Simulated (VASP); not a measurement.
A run of VASP 6.6.1:

The input INCAR:

```
SYSTEM = Rb
ALGO = Fast ; EDIFF = 1E-6
ENCUT = 520 ; GGA = PE
ISIF = 2 ; ISMEAR = 0
LASPH = .True. ; LCHARG = .False.
LREAL = .False. ; LWAVE = .False.
NBANDS = 10 ; NELM = 60
PREC = Accurate ; SIGMA = 0.1
```

The input KPOINTS:

```
k-points
0
Gamma
  10 10 10
  0 0 0
```

POSCAR

```
Rb
1.0
   -2.9213622384      3.0248227277      2.9296349673
    2.9213622384     -2.6971213042      2.5750935440
    2.9213622384      2.6971213042     -2.5750935440
Rb
1
Direct
    0.0000000000      0.0000000000      0.0000000000
```

Potentials or basis: VASP PAW PBE potentials, release 64 (Rb_sv).

Command:

```console
$ cat potpaw_PBE.64/Rb_sv/POTCAR > POTCAR
$ mpirun -np 1 vasp_std > vasp.out
```

Hardware: 1 thread of Intel(R) Xeon(R) Platinum 8488C (Sapphire Rapids), on a shared host.

How long does it take, and how much memory?

Wall time 2.2 min on 1 thread of Intel(R) Xeon(R) Platinum 8488C (Sapphire Rapids), with other jobs on the host, peak memory 0.39 GiB. Counts: scf iterations 11, k points 282.
